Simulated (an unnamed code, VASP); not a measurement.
**Ag2O in VASP and in the unnamed code**

Contents of POSCAR:

```
Ag2O
1.0
    4.8033139044      0.0000000000      0.0000000000
    0.0000000000      4.8033139044      0.0000000000
    0.0000000000      0.0000000000      4.8033139044
Ag O
4 2
Direct
    0.2500000000      0.2500000000      0.2500000000
    0.2500000000      0.7500000000      0.7500000000
    0.7500000000      0.7500000000      0.2500000000
    0.7500000000      0.2500000000      0.7500000000
    0.0000000000      0.0000000000      0.0000000000
    0.5000000000      0.5000000000      0.5000000000
```

File INCAR.step1:

```
ALGO = Normal ; EDIFF = 1E-5
ENCUT = 660 ; GGA = PE
GGA_COMPAT = False ; ISMEAR = 0
LASPH = True ; LCHARG = False
LREAL = False ; LWAVE = True
NBANDS = 37 ; NELM = 120
PREC = Accurate ; SIGMA = 0.01
```

Contents of INCAR.step2:

```
ALGO = Normal ; EDIFF = 1E-6
ENCUT = 660 ; GGA_COMPAT = False
ISIF = 2 ; ISMEAR = 0
ISTART = 1 ; LASPH = True
LCHARG = False ; LMIXTAU = True
LREAL = False ; LWAVE = False
METAGGA = R2SCAN ; NBANDS = 37
NELM = 120 ; PREC = Accurate
SIGMA = 0.01
```

File KPOINTS:

```
k-points
0
Gamma
  8 8 8
```

Input for the unnamed code:

```yaml
crystal:
  lattice:
    - [4.8033139044, 0.0, 0.0]
    - [0.0, 4.8033139044, 0.0]
    - [0.0, 0.0, 4.8033139044]
  atoms:
    - { symbol: Ag, position: [0.25, 0.25, 0.25] }
    - { symbol: Ag, position: [0.25, 0.75, 0.75] }
    - { symbol: Ag, position: [0.75, 0.75, 0.25] }
    - { symbol: Ag, position: [0.75, 0.25, 0.75] }
    - { symbol: O, position: [0.0, 0.0, 0.0] }
    - { symbol: O, position: [0.5, 0.5, 0.5] }
basis:
  ecutwfc: 500
kpoints:
  mp_grid: { grid: [8, 8, 8] }
hamiltonian:
  xc: r2scan
scf:
  occupations: { method: gaussian, width: 0.01 }
output:
  forces: true
  stress: true
  eigenvalues: true
```

Alike in both runs: task single point; functional r2SCAN; k mesh 8 × 8 × 8; occupations gaussian, width 0.01 eV; no spin polarisation.

|  | VASP | unnamed code |
| --- | --- | --- |
| version | VASP 6.6.1 | unnamed code |
| potentials or method | VASP PAW PBE potentials, release 64 (Ag, O) | scalar-relativistic, plane waves, PAW |
| plane-wave cutoff (eV) | 660 | 500 |
| valence electrons in the cell | 56 | 88 |

```tsv
	VASP	unnamed code	unnamed code less VASP
gap on the k mesh at the Fermi level (eV)	0.20	0.20	+0.003
least direct gap on the mesh (eV)	0.20	0.20	+0.003
pressure (GPa)	-2.4	-2.2	+0.17
```

VASP's potentials were made for PBE, not for r2SCAN. The functional is the same, so the differences come from potentials, cutoffs and numerics. VASP's potentials hold 56 valence electrons a cell and the unnamed code's 88, so a difference there can come from the potentials and not from the codes.

How long it took:

- unnamed code: 14 s of wall time on 2 threads of an Arm Neoverse V1, started by `dft run input.yaml --threads 2 --pin off --max-ram 5120MiB --backend cpu --events-out ev --progress --plain --runs-dir out`.

Each run was timed once on a shared host, so it is rough. A run may also have computed things that aren't shown. The unnamed code was a development build.
